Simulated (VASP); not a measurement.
Input of a VASP 6.6.1 run:

Contents of INCAR:

```
PREC = Accurate ; ENCUT = 520
EDIFF = 1E-6 ; ISMEAR = 0
SIGMA = 0.2 ; LREAL = F
LASPH = T ; NELM = 100
ALGO = Normal ; ISIF = 2
LWAVE = F ; LCHARG = F
GGA = PE ; NBANDS = 51
```

KPOINTS

```
Automatic mesh
0
Gamma
  3 3 3
```

POSCAR

```
Sc7As
1.0
    6.4398630382      0.0000000000      0.0000000000
   -3.2199315191      5.5770849880      0.0000000000
    0.0000000000      0.0000000000      5.0510625026
Sc As
7 1
Direct
   -0.0047129747      0.4976435126      0.0000000000
    0.5023564874      1.0047129747      0.0000000000
    0.5023564874      0.4976435126      0.0000000000
    0.1607062036      0.8392937964      0.5000000000
    0.1607062036      0.3214124071      0.5000000000
    0.6785875929      0.8392937964      0.5000000000
    0.6666666667      0.3333333333      0.5000000000
    0.0000000000      0.0000000000      0.0000000000
```

Potentials or basis: VASP PAW PBE potentials, release 64 (Sc_sv, As).

Command:

```sh
$ cat potpaw_PBE.64/Sc_sv/POTCAR potpaw_PBE.64/As/POTCAR > POTCAR
$ mpirun -np 1 vasp_std > vasp.out
```

Predict the largest force.

0.008 eV/Å.

Predict the band gap on the k mesh.

zero (bands 41 and 42 overlap by 0.54 eV).

What does it give for the pressure?

0.0 GPa.

Forces in eV/Å, atoms in the order of the input:
```
Sc  -0.007 -0.004  0.000
Sc   0.000  0.008  0.000
Sc   0.007 -0.004  0.000
Sc  -0.006  0.003  0.000
Sc   0.000 -0.007  0.000
Sc   0.006  0.003  0.000
Sc   0.000  0.000  0.000
As   0.000  0.000  0.000
```

Caveat: the k points lie up to 0.41 Å⁻¹ apart, too coarse for converged energies and pressures of a metal.

Timing: the PBE single point behind this (8 atoms in its input) took 45 s on one MPI rank of Intel Xeon 6975P-C (Granite Rapids). The host was shared with other jobs.
